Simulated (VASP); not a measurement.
Here is a VASP 6.6.1 calculation.

Contents of INCAR:

```
SYSTEM = Li6SiS2N2
PREC = Accurate
ENCUT = 520
EDIFF = 1E-7
ISMEAR = 0
SIGMA = 0.1
LREAL = Auto
LASPH = .True.
NELM = 60
ALGO = Normal
ISIF = 2
LWAVE = .False.
LCHARG = .False.
GGA = PE
IVDW = 12
NBANDS = 61
ISYM = 0
```

The input KPOINTS:

```
Automatic mesh
0
Gamma
  2 2 2
  0.5 0.5 0.5
```

The input POSCAR:

```
Li6SiS2N2
1.0
    6.3792545937      0.2762362489      0.0658343154
    0.2593584861      6.5513915728     -0.0775956310
    0.0610331088     -0.0785069978      6.6998245157
Si S Li N
2 4 12 4
Direct
    0.3629374499      0.2232507086      0.7369278099
    0.0854680689      0.6850237269      0.0660776833
    1.0126199409      0.3596711317      0.0563559851
    0.8893151109      0.7857322678      0.3287011486
    0.8751978027      0.7941438569      0.8282440438
    0.3677695750      0.5135909906      0.5433824459
    0.6831593310      0.4609144028      0.7539020640
    0.0045536924      0.5229819826      0.6007640787
    0.6353268652      0.7053793980      0.0791990587
    0.1671613891      0.2527210031      0.4043503492
    0.8405401129      0.1458193143      0.2638986505
    0.4454940094      0.4084832140      0.0778188359
    1.0383059264      1.0030703125      0.5915124362
    0.6528440677      0.0399613210      0.5304965508
    0.8155781189      0.1612916068      0.8465963462
    0.3585254942      0.8035464086      0.7780640644
    0.7070667855      0.4545681953      0.3773285268
    0.3295403136      0.8241140654      0.3512011104
    0.3433527426      1.0305299114      0.5716795993
    0.8566188827      0.2601885850      0.5565933218
    0.7436905219      0.3702387995      0.0726268922
    0.3378320335      0.7193143576      0.0635830368
```

Potentials or basis: VASP PAW PBE potentials, release 64 (Si, S, Li_sv, N).

Launch:

```sh
$ cat potpaw_PBE.64/Si/POTCAR potpaw_PBE.64/S/POTCAR potpaw_PBE.64/Li_sv/POTCAR potpaw_PBE.64/N/POTCAR > POTCAR
$ mpirun -np 1 vasp_std > vasp.out
```

Task: What does it give for the largest force?

Result: 0.087 eV/Å.

Task: Predict the band gap on the k mesh.

Result: 1.85 eV.

Forces on the atoms (eV/Å):
```
Si   0.013  0.041  0.017
Si  -0.078 -0.003  0.003
S   -0.085  0.020  0.006
S    0.021 -0.016 -0.020
S    0.018 -0.012  0.019
S   -0.002 -0.011  0.004
Li  -0.009  0.008  0.007
Li   0.006  0.006  0.002
Li   0.020 -0.002  0.005
Li   0.007  0.000  0.000
Li   0.001 -0.013 -0.001
Li  -0.017 -0.002  0.001
Li   0.001 -0.017  0.002
Li  -0.005 -0.012 -0.002
Li   0.001 -0.008  0.002
Li   0.002 -0.002 -0.005
Li  -0.007  0.015 -0.014
Li  -0.003 -0.002  0.002
N   -0.004 -0.014 -0.020
N    0.007  0.009  0.003
N    0.085  0.013 -0.007
N    0.027  0.001 -0.001
```

Run time: the PBE+D3(BJ) single point behind this (22 atoms in its input) took 80 s of wall time on one MPI rank of AMD EPYC 9R45 (Zen 5). The host was shared with other jobs, which can slow a run.
